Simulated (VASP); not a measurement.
Set up this calculation in VASP 6.6.1, as the native input.

```yaml
Task: single point
Functional: PBEsol
Potentials_or_basis: VASP PAW PBE potentials, release 64 (H)
Cutoff: 400 eV
k_mesh: 1 × 1 × 1
Occupations: gaussian, width 0.01 eV
Spin: no spin polarisation
Dipole_correction: no
Further_INCAR_settings: ALGO = Normal; EDIFF = 1e-06; NBANDS = 8; NELMDL = -8
```

The structure of H2 lies in POSCAR:

```
H
1.0
   10.0000000000      0.0000000000      0.0000000000
    0.0000000000     10.3000000000      0.0000000000
    0.0000000000      0.0000000000     10.6000000000
H
2
Direct
    0.5000000000      0.4854368932      0.4359302466
    0.5000000000      0.4854368932      0.5074659798
```

The input as run:

INCAR

```
PREC = Accurate
ENCUT = 400
EDIFF = 1E-6
ISMEAR = 0
SIGMA = 0.01
LREAL = F
LASPH = T
NELM = 120
ALGO = Normal
ISIF = 2
LWAVE = F
LCHARG = F
GGA = PS
NBANDS = 8
GGA_COMPAT = F
NELMDL = -8
```

KPOINTS

```
Automatic mesh
0
Gamma
  1 1 1
```

Potentials or basis: VASP PAW PBE potentials, release 64 (H).

Command:

```console
$ cat potpaw_PBE.64/H/POTCAR > POTCAR
$ mpirun -np 1 vasp_gam > vasp.out
```

Results of the run:

```
Largest force                   : 0.028 eV/Å
Gap between the frontier levels : 9.97 eV
```

Caveat: the PAW data sets were made with another functional, which shifts forces and pressure a little.

Run time: 50 s on 1 thread of AMD EPYC 7R43 64-Core Processor (Zen 3), with other jobs on the host, peak memory 0.57 GiB.
